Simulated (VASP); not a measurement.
# SiO2 in VASP: a series of runs

SiO2 is run at these levels: PBE; tasks: single point.

Program: VASP 6.6.1. These are calculated values, not measurements. Logs are shortened: lines on timing, memory, paths and dates and some standing lists are left out, and cuts for length are marked.

## Step 1: The cell of the first run

The typed cell holds 48 atoms: a = 9.951 Å, b = 9.951 Å, c = 6.901 Å, α = 90.00°, β = 90.00°, γ = 90.00°.

## Step 2: Single point, PBE (atoms moved at random)

INCAR reads:

```
  GGA = PE
  ISMEAR = 0
  SIGMA = 0.03
  LWAVE = F
  LCHARG = F
  ISIF = 2
  ISYM = 0
  PREC = Accurate
  LASPH = T
  LREAL = F
  ALGO = Normal
  EDIFF = 1E-7
  NELM = 120
  GGA_COMPAT = F
  ENCUT = 640
  EFERMI = MIDGAP
  NSIM = 4
```

KPOINTS reads:

```
k-points
0
Gamma
  1 1 1
```

POSCAR reads:

```
SiO2
1.0
    9.9511776400      0.0000000000      0.0000000000
    0.0000000000      9.9511776400      0.0000000000
    0.0000000000      0.0000000000      6.9008894400
Si O
16 32
Direct
    0.3986630000      0.4030370000      0.5018760000
    0.4019060000      0.9077760000      0.4975580000
    0.8985770000      0.4033120000      0.4996810000
    0.9007230000      0.9018580000      0.4999180000
    0.3572940000      0.1510620000      0.2505660000
    0.3492460000      0.6502100000      0.2519340000
    0.8512540000      0.1544820000      0.2504280000
    0.8480510000      0.6520670000      0.2515650000
    0.1531170000      0.3499090000      0.7516110000
    0.1532690000      0.8499950000      0.7495850000
    0.6546560000      0.3467580000      0.7508800000
    0.6482440000      0.8531920000      0.7472390000
    0.1028270000      0.1025310000      0.0005280000
    0.0989830000      0.5989100000      0.0030440000
    0.5954460000      0.1007200000     -0.0061270000
    0.5899500000      0.5975240000      0.0028520000
    0.3760530000      0.0593010000      0.4321380000
    0.3827020000      0.5577010000      0.4308020000
    0.8836850000      0.0548200000      0.4344290000
    0.8837310000      0.5569930000      0.4288660000
    0.4414030000      0.1227720000      0.0758830000
    0.4473210000      0.6169740000      0.0615660000
    0.9445480000      0.1166980000      0.0731970000
    0.9468340000      0.6183100000      0.0702670000
    0.0545230000      0.3773830000      0.5657280000
    0.0565310000      0.8792500000      0.5647480000
    0.5543330000      0.3798050000      0.5557260000
    0.5541720000      0.8824670000      0.5633300000
    0.1310530000      0.1939380000      0.8189930000
    0.1310670000      0.6962200000      0.8213490000
    0.6286270000      0.1874720000      0.8188070000
    0.6267900000      0.6983410000      0.8167180000
    0.1201710000      0.4472350000      0.9373330000
    0.1275130000      0.9434610000      0.9297730000
    0.6209240000      0.4460330000      0.9343350000
    0.6196760000      0.9442110000      0.9261620000
    0.3655430000      0.3023100000      0.3167280000
    0.3642150000      0.8009540000      0.3145660000
    0.8687420000      0.3025400000      0.3197620000
    0.8710600000      0.8083620000      0.3208810000
    0.1981550000      0.1318020000      0.1798160000
    0.1952500000      0.6291200000      0.1796150000
    0.6929840000      0.1303650000      0.1780740000
    0.6922600000      0.6294190000      0.1803490000
    0.3072630000      0.3720430000      0.6843200000
    0.3072800000      0.8694920000      0.6900190000
    0.8051120000      0.3688500000      0.6769300000
    0.8080140000      0.8641730000      0.6855300000
```

Potentials or basis: VASP PAW PBE potentials, release 64 (Si, O).

The run is started by

```console
$ cat potpaw_PBE.64/Si/POTCAR potpaw_PBE.64/O/POTCAR > POTCAR
$ mpirun -np 8 vasp_std > vasp.out
```

OUTCAR:

```text
GGA = PE
   ISMEAR = 0
   ISIF = 2
   ISYM = 0
   PREC = Accurate
   LASPH = T
   LREAL = F
   EDIFF = 1E-7
   NELM = 120
   ENCUT = 640
   EFERMI = MIDGAP

 ion  position               nearest neighbor table
   1  0.399  0.403  0.502-  45 1.58  27 1.61  18 1.62  37 1.66   9 3.04   6 3.04   5 3.08  11 3.12

   2  0.402  0.908  0.498-  17 1.59  28 1.60  46 1.67  38 1.69   5 2.99  12 3.05  10 3.08   6 3.12

   3  0.899  0.403  0.500-  47 1.57  20 1.61  39 1.62  25 1.64  11 3.04   7 3.05   8 3.05   9 3.12

   4  0.901  0.902  0.500-  40 1.57  19 1.60  48 1.62  26 1.63   8 3.06  12 3.08   7 3.09  10 3.09

   5  0.357  0.151  0.251-  21 1.49  17 1.56  37 1.57  41 1.67   2 2.99  15 3.00   1 3.08  13 3.10

   6  0.349  0.650  0.252-  38 1.57  18 1.58  42 1.63  22 1.67  16 2.99   1 3.04  14 3.07   2 3.12

   7  0.851  0.154  0.250-  39 1.56  23 1.58  19 1.64  43 1.67   3 3.05  13 3.08   4 3.09  15 3.15

   8  0.848  0.652  0.252-  20 1.59  24 1.63  44 1.64  40 1.64   3 3.05   4 3.06  14 3.08  16 3.14

   9  0.153  0.350  0.752-  45 1.62  29 1.64  25 1.64  33 1.64   1 3.04  13 3.04  14 3.07   3 3.12

  10  0.153  0.850  0.750-  34 1.57  46 1.60  30 1.62  26 1.62   2 3.08   4 3.09  13 3.09  14 3.10

  11  0.655  0.347  0.751-  47 1.60  35 1.64  31 1.67  27 1.71  15 3.03   3 3.04  16 3.11   1 3.12

  12  0.648  0.853  0.747-  36 1.56  28 1.60  32 1.63  48 1.65  15 3.04   2 3.05   4 3.08
  13  0.103  0.103  0.001-  29 1.57  41 1.59  23 1.66  34 1.67   9 3.04   7 3.08  10 3.09   5 3.10

  14  0.099  0.599  0.003-  42 1.58  33 1.59  24 1.60  30 1.62   6 3.07   9 3.07   8 3.08  10 3.10

  15  0.595  0.101  0.994-  31 1.52  43 1.63  36 1.64  21 1.65   5 3.00  11 3.03  12 3.04   7 3.15

  16  0.590  0.598  0.003-  22 1.49  35 1.61  44 1.62  32 1.67   6 2.99  11 3.11   8 3.14
  17  0.376  0.059  0.432-   5 1.56   2 1.59
  18  0.383  0.558  0.431-   6 1.58   1 1.62
  19  0.884  0.055  0.434-   4 1.60   7 1.64
  20  0.884  0.557  0.429-   8 1.59   3 1.61
  21  0.441  0.123  0.076-   5 1.49  15 1.65
  22  0.447  0.617  0.062-  16 1.49   6 1.67
[... 24 lines left out ...]
  47  0.805  0.369  0.677-   3 1.57  11 1.60
  48  0.808  0.864  0.686-   4 1.62  12 1.65

IMPORTANT INFORMATION: All symmetrisations will be switched off!
NOSYMM: (Re-)initialisation of all symmetry stuff for point group C_1.

----------------------------------------------------------------------------------------

                                     Primitive cell

  volume of cell :     683.3670

  direct lattice vectors                    reciprocal lattice vectors
     9.951177640  0.000000000  0.000000000     0.100490619  0.000000000  0.000000000
     0.000000000  9.951177640  0.000000000     0.000000000  0.100490619  0.000000000
     0.000000000  0.000000000  6.900889440     0.000000000  0.000000000  0.144908857

  length of vectors
     9.951177640  9.951177640  6.900889440     0.100490619  0.100490619  0.144908857

  position of ions in fractional coordinates (direct lattice)
     0.398663000  0.403037000  0.501876000
     0.401906000  0.907776000  0.497558000
     0.898577000  0.403312000  0.499681000
     0.900723000  0.901858000  0.499918000
     0.357294000  0.151062000  0.250566000
     0.349246000  0.650210000  0.251934000
[... 40 lines left out ...]
     0.805112000  0.368850000  0.676930000
     0.808014000  0.864173000  0.685530000

  ion indices of the primitive-cell ions
   primitive index   ion index
                 1           1
                 2           2
                 3           3
                 4           4
                 5           5
                 6           6
[... 40 lines left out ...]
                47          47
                48          48

----------------------------------------------------------------------------------------

 KPOINTS: k-points

Automatic generation of k-mesh.
 Grid dimensions read from file:
 generate k-points for:    1    1    1

 Generating k-lattice:

  Cartesian coordinates                     Fractional coordinates (reciprocal lattice)
     0.100490619  0.000000000  0.000000000     1.000000000  0.000000000  0.000000000
     0.000000000  0.100490619  0.000000000     0.000000000  1.000000000  0.000000000
     0.000000000  0.000000000  0.144908857     0.000000000  0.000000000  1.000000000

  Length of vectors
     0.100490619  0.100490619  0.144908857

  Shift w.r.t. Gamma in fractional coordinates (k-lattice)
     0.000000000  0.000000000  0.000000000

 Subroutine IBZKPT returns following result:
 ===========================================

 Found      1 irreducible k-points:

 Following reciprocal coordinates:
            Coordinates               Weight
  0.000000  0.000000  0.000000      1.000000
   k-points           NKPTS =      1   k-points in BZ     NKDIM =      1   number of bands    NBANDS=    160
   number of dos      NEDOS =    301   number of ions     NIONS =     48
   total plane-waves  NPLWV = 423360
   dimension x,y,z NGX =    84 NGY =   84 NGZ =   60
   dimension x,y,z NGXF=   168 NGYF=  168 NGZF=  120
   ions per type =              16  32
   NGX,Y,Z   is equivalent  to a cutoff of  14.03, 14.03, 14.45 a.u.
   NGXF,Y,Z  is equivalent  to a cutoff of  28.07, 28.07, 28.91 a.u.
 SYSTEM =  unknown system
   PREC   = accura    normal or accurate (medium, high low for compatibility)
   ISTART =      0    job   : 0-new  1-cont  2-samecut
   ICHARG =      2    charge: 1-file 2-atom 10-const
   ISPIN  =      1    spin polarized calculation?
   LNONCOLLINEAR =      F non collinear calculations
   LSORBIT =      F    spin-orbit coupling
   LASPH  =      T    aspherical Exc in radial PAW
   ENCUT  =  640.0 eV  47.04 Ry    6.86 a.u.  20.53 20.53 14.23*2*pi/ulx,y,z
   NELM   =    120;   NELMIN=  2; NELMDL= -5     # of ELM steps
   EDIFF  = 0.1E-06   stopping-criterion for ELM
   LREAL  =      F    real-space projection
   EDIFFG = 0.1E-05   stopping-criterion for IOM
   NSW    =      0    number of steps for IOM
   IBRION =     -1    ionic relax: 0-MD 1-quasi-New 2-CG
   NFREE  =      0    steps in history (QN), initial steepest desc. (CG)
   ISIF   =      2    stress and relaxation
   ISYM   =      0    0-nonsym 1-usesym 2-fastsym
   POTIM  = 0.5000    time-step for ionic-motion
   TEBEG  =    0.0;   TEEND  =   0.0 temperature during run

   SCALEE = 1.0000    scale energy and forces
   PSTRESS=    0.0 pullay stress
   NELECT =     256.0000    total number of electrons
   NUPDOWN=      -1.0000    fix difference up-down
   EMIN   =  10.00;   EMAX   =-10.00  energy-range for DOS
   EFERMI =   0.00;   METHOD = MIDGAP
   ISMEAR =     0;   SIGMA  =   0.03  broadening in eV -4-tet -1-fermi 0-gaus
   EFERMI_NEDOS =   21; number of points for ismear=-14 and -15
   IALGO  =     38    algorithm
   IMIX   =      4    mixing-type and parameters
     AMIX     =   0.40;   BMIX     =  1.00
     AMIX_MAG =   1.60;   BMIX_MAG =  1.00
  volume/ion in A,a.u.               =      14.24        96.07
  Fermi-wavevector in a.u.,A,eV,Ry     =   1.180149  2.230158 18.949534  1.392751
  Thomas-Fermi vector in A             =   2.316447
   LORBIT       =      0    0 simple, 1 ext, 2 COOP (PROOUT), +10 PAW based schemes
   GGA     = PE    functional components
   LHFCALC =     F    Hartree Fock is set to
   AEXX    =    0.0000 exact exchange contribution
   IVDW    =     0    specifies the selected vdW correction
   LEPSILON=     F    determine dielectric tensor
   LRPA    =     F    only Hartree local field effects (RPA)

   CSHIFT  =0.1000    complex shift for real part using Kramers Kronig

   OMEGAMAX=  -1.0    maximum frequency
 non-spin polarized calculation
 Gauss-broadening in eV      SIGMA  =   0.03
  energy-cutoff  :      640.00
  volume of cell :      683.37
 maximum number of plane-waves:     25077
 NGX is ok and might be reduce to    84
   NGX = 41   NGY = 41   NGZ = 29

 number of electron     255.9999998 magnetization

 Free energy of the ion-electron system (eV)
  ---------------------------------------------------
  ext. energy  EPLUGINS =         0.00000000
  ---------------------------------------------------
  free energy    TOTEN  =      -377.07451455 eV

  energy without entropy =     -377.07451455  energy(sigma->0) =     -377.07451455

 E-fermi :   3.0738     XC(G=0):  -8.4608

 val. band max:        0.3179387496   @ k =   0.0000   0.0000   0.0000
 cond. band min:       5.8295976857   @ k =   0.0000   0.0000   0.0000
 fundamental gap:      5.5116589361
 Fermi energy:         3.0737682177

 k-point     1 :       0.0000    0.0000    0.0000
  band No.  band energies     occupation
      1     -19.4859      2.00000
      2     -19.1758      2.00000
      3     -19.0630      2.00000
      4     -18.9135      2.00000
      5     -18.8115      2.00000
      6     -18.6655      2.00000
[... 132 lines left out ...]
    139       9.0697      0.00000
    140       9.2446      0.00000
 [bands above 140 left out]

------------------------ aborting loop because EDIFF is reached ----------------------------------------

  FORCE on cell =-STRESS in cart. coord.  units (eV):
  Direction    XX          YY          ZZ          XY          YZ          ZX
  --------------------------------------------------------------------------------------
  -------------------------------------------------------------------------------------
  Total       18.6218530     21.9458222     29.8484987     -1.8416748     -1.7612891     -9.8904991
  in kB       43.6595695     51.4527286     69.9808233     -4.3178695     -4.1294023    -23.1886126
  external PRESSURE =      55.0310404 kB  Pullay stress =       0.0000000 kB

 VOLUME and BASIS-vectors are now :
 -----------------------------------------------------------------------------
  energy-cutoff  :      640.00
  volume of cell :      683.37
      direct lattice vectors                 reciprocal lattice vectors
     9.951177640  0.000000000  0.000000000     0.100490619  0.000000000  0.000000000
     0.000000000  9.951177640  0.000000000     0.000000000  0.100490619  0.000000000
     0.000000000  0.000000000  6.900889440     0.000000000  0.000000000  0.144908857

 POSITION                                       TOTAL-FORCE (eV/Angst)
 -----------------------------------------------------------------------------------
      3.96717      4.01069      3.46339         0.704922     -0.451426     -1.901489
      3.99944      9.03344      3.43359        -1.575230     -2.563460      0.375204
      8.94190      4.01343      3.44824         1.904522     -0.079536     -1.153225
      8.96325      8.97455      3.44988         0.866228      0.121017      1.436792
      3.55550      1.50324      1.72913        -5.317581      1.382201      1.506631
      3.47541      6.47036      1.73857        -0.687818     -0.390278     -2.150647
[... 40 lines left out ...]
      8.01181      3.67049      4.67142        -0.652514     -0.369411      1.381188
      8.04069      8.59954      4.73077        -0.822551      0.305994      0.051227
 -----------------------------------------------------------------------------------
    total drift:                               -0.003207      0.002581      0.000199

  FREE ENERGIE OF THE ION-ELECTRON SYSTEM (eV)
  ---------------------------------------------------
  free  energy   TOTEN  =      -377.0745145520 eV

  energy  without entropy=     -377.0745145520  energy(sigma->0) =     -377.07451455
```

Wall time 73 s (8 MPI ranks of Intel Xeon Platinum 8488C (Sapphire Rapids), shared host); peak memory 0.28 GiB.

Results:

```
Free energy            : -377.0745 eV
Pressure               : 5.5 GPa
Largest force          : 6.631 eV/Å
Band gap on the k mesh : 5.51 eV
```

Forces on the atoms (eV/Å):
```
Si   0.705 -0.451 -1.901
Si  -1.575 -2.563  0.375
Si   1.905 -0.080 -1.153
Si   0.866  0.121  1.437
Si  -5.318  1.382  1.507
Si  -0.688 -0.390 -2.151
Si  -1.803 -2.587  0.238
Si  -0.631  1.220 -1.344
Si  -1.000  0.071  0.208
Si  -0.684 -0.985 -0.671
Si  -2.320  0.234 -0.609
Si   1.695 -2.486 -0.762
Si  -1.098 -2.643  0.837
Si  -0.212  0.900 -0.942
Si  -0.227 -2.869  3.632
Si   6.016  0.985 -2.611
O    0.618 -1.217  1.728
O    0.194 -1.156  1.119
O   -0.487  1.217 -0.350
O    0.000 -0.783  1.151
O    4.102 -1.407 -4.830
O   -5.992  0.744  2.519
O    1.629 -0.160 -1.566
O   -1.108  0.196  0.302
O    0.091  0.210  0.345
O    0.173  0.084  0.066
O    1.713 -0.551  1.952
O    0.139  0.437 -0.742
O    0.373  1.544 -1.492
O    0.028 -0.203 -0.370
O    0.906  3.979 -3.739
O   -0.330 -0.759  0.502
O    0.261 -1.837 -1.058
O   -0.892  2.325  1.767
O    0.194 -1.650 -1.004
O   -0.974  2.121  2.055
O    0.394  2.495  1.266
O    0.809  3.067  1.487
O    0.076  2.208  0.459
O   -0.700 -1.801 -1.776
O    0.869  0.191  0.907
O    1.155  0.153  1.374
O    0.720  0.236  0.458
O    0.760  0.243  0.708
O   -0.673 -0.207  0.962
O    1.795  0.487 -1.722
O   -0.653 -0.369  1.381
O   -0.823  0.306  0.051
```

Levels at points of the mesh, in eV from the valence-band top:
```tsv
k point	band 126	band 127	band 128	band 129	band 130	band 131
(0.00, 0.00, 0.00)	-0.27	-0.25	0.00	5.51	7.42	7.50
```

Caveat: the k points lie up to 0.91 Å⁻¹ apart; the cell differs from its parent crystal (atoms moved at random); an odd mesh through Γ misses points on the zone boundary, where band edges can lie; forces of over 1 eV/Å act on the atoms, so gaps and moduli don't describe the material at rest.

## Step 3: Single point, PBE

INCAR reads:

```
PREC = Accurate
ENCUT = 520
EDIFF = 1E-6
ISMEAR = -1
SIGMA = 0.05
LREAL = F
LASPH = T
NELM = 60
ALGO = Normal
ISIF = 2
LWAVE = F
LCHARG = F
GGA = PE
NBANDS = 44
```

KPOINTS reads:

```
Automatic mesh
0
Gamma
  6 6 4
```

POSCAR reads:

```
SiO2
1.0
    5.0830990351      0.0000000000      0.0000000000
    0.0000000000      5.0830990351      0.0000000000
    0.0000000000      0.0000000000      7.0982124401
Si O
4 8
Direct
    0.7939647682      0.7939647682      0.5000000000
    0.7060352318      0.2939647682      0.2500000000
    0.2939647682      0.7060352318      0.7500000000
    0.2060352318      0.2060352318      0.0000000000
    0.7588606046      0.0936650625      0.4243294448
    0.9063349375      0.2411393954      0.0756705552
    0.0936650625      0.7588606046      0.5756705552
    0.2588606046      0.4063349375      0.8256705552
    0.2411393954      0.9063349375      0.9243294448
    0.7411393954      0.5936650625      0.3256705552
    0.4063349375      0.2588606046      0.1743294448
    0.5936650625      0.7411393954      0.6743294448
```

Potentials or basis: VASP PAW PBE potentials, release 64 (Si, O).

The run is started by

```console
$ cat potpaw_PBE.64/Si/POTCAR potpaw_PBE.64/O/POTCAR > POTCAR
$ mpirun -np 1 vasp_std > vasp.out
```

Wall time 6 min (1 thread of Intel Xeon 8259CL, shared host); peak memory 0.38 GiB.

The run converged. Its results:

```yaml
Free_energy: -94.9521 eV
Pressure: 0.1 GPa
Largest_force: 0.022 eV/Å
Band_gap_on_the_k_mesh: 5.51 eV
```

Forces on the atoms (eV/Å):
```
Si   0.015  0.015  0.000
Si  -0.015  0.015  0.000
Si   0.015 -0.015  0.000
Si  -0.015 -0.015  0.000
O    0.000 -0.003 -0.006
O    0.003  0.000  0.006
O   -0.003  0.000  0.006
O    0.000  0.003  0.006
O    0.000  0.003 -0.006
O    0.000 -0.003  0.006
O    0.003  0.000 -0.006
O   -0.003  0.000 -0.006
```

Levels at points of the mesh, in eV from the valence-band top:
```
           k point  band 30  band 31  band 32  band 33  band 34  band 35
(0.00, 0.00, 0.00)    -0.25    -0.25     0.00     5.51     8.67     8.67
(0.50, 0.00, 0.00)    -0.63    -0.45    -0.45     7.48     7.48     9.12
(0.50, 0.50, 0.00)    -0.59    -0.55    -0.55     8.50     8.50     8.58
(0.00, 0.00, 0.50)    -0.49    -0.39    -0.39     6.70     6.70     9.32
(0.50, 0.00, 0.50)    -0.92    -0.16    -0.16     7.71     7.71     8.71
(0.50, 0.50, 0.50)    -0.64    -0.64    -0.64     9.01     9.01     9.01
```
